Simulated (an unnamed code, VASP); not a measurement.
This is a calculation of MnS for VASP 6.6.1.

File INCAR:

```
PREC = Accurate
ENCUT = 520
EDIFF = 1E-6
ISMEAR = -1
SIGMA = 0.05
LREAL = F
LASPH = T
NELM = 150
ALGO = Fast
ISIF = 2
LWAVE = F
LCHARG = F
ISPIN = 2
MAGMOM = 4 0
LORBIT = 11
LMAXMIX = 4
GGA = PE
ALDAC = 0.0
AGGAC = 0.0
NBANDS = 20
```

The input KPOINTS:

```
regular mesh
0
Gamma
  9 9 9
```

Contents of POSCAR:

```
MnS
1.0
    0.0000000000      2.5692997390      2.5692997390
    2.5692997390      0.0000000000      2.5692997390
    2.5692997390      2.5692997390      0.0000000000
Mn S
1 1
Direct
    0.0000000000      0.0000000000      0.0000000000
    0.5000000000      0.5000000000      0.5000000000
```

Potentials or basis: VASP PAW PBE potentials, release 64 (Mn_pv, S).

Launch:

```console
$ cat potpaw_PBE.64/Mn_pv/POTCAR potpaw_PBE.64/S/POTCAR > POTCAR
$ mpirun -np 1 vasp_std > vasp.out
```

Question: Translate it to the unnamed code. Potentials there: unnamed-code PAW.

Answer: As run (the cutoff follows the program's own potentials):

input.yaml

```yaml
crystal:
  lattice:
    - [0.0, 2.569299739, 2.569299739]
    - [2.569299739, 0.0, 2.569299739]
    - [2.569299739, 2.569299739, 0.0]
  atoms:
    - { symbol: Mn, position: [0.0, 0.0, 0.0], spin: 4.0 }
    - { symbol: S, position: [0.5, 0.5, 0.5] }
hamiltonian:
  xc: { exchange: pbe, correlation: none }
  pseudopotentials: { kind: paw }
magnetization:
  spin_polarized: true
kpoints:
  mp_grid: { grid: [9, 9, 9] }
scf:
  occupations: { method: fermi_dirac, width: 0.05 }
output:
  forces: true
  stress: true
  eigenvalues: true
```

Potentials or basis: unnamed-code PAW.

Launch:

```bash
$ dft run input.yaml --threads 2 --pin off --max-ram 5120MiB --backend cpu --events-out ev --progress --plain --runs-dir out
```

Both were run:

|  | VASP | unnamed code | unnamed code less VASP |
| --- | --- | --- | --- |
| gap on the k mesh at the Fermi level (eV) | none | none | - |
| pressure (GPa) | 16.4 | 16.6 | +0.16 |
| net moment per atom (μB) | 2.39 | 2.39 | 0.000 |
| size of the moment on the site where the two differ most (μB) | 4.33 | 4.26 | -0.074 |

VASP's potentials were made for PBE, not for PBE exchange alone. Site moments also hang on the region over which each program counts them. A gap of «none» marks a metal or a gap that the smearing closes. The functional is the same, so the differences come from potentials, cutoffs and numerics. VASP's potentials hold 19 valence electrons a cell and the unnamed code's 21, so a difference there can come from the potentials and not from the codes.

How long it took:

|  | VASP | unnamed code |
| --- | --- | --- |
| wall time | not given | 1.8 s |
| run on | 1 core | 2 threads |
| processor | virtual AMD Turin | Arm Neoverse V1 |
| launch command | `mpirun -np 1 vasp_std > vasp.out` | `dft run input.yaml --threads 2 --pin off --max-ram 5120MiB --backend cpu --events-out ev --progress --plain --runs-dir out` |

Each run was timed once on a host shared with other jobs, which can slow it. A time includes anything else that the run computed. The unnamed code was a development build. These times show the scale of the cost.
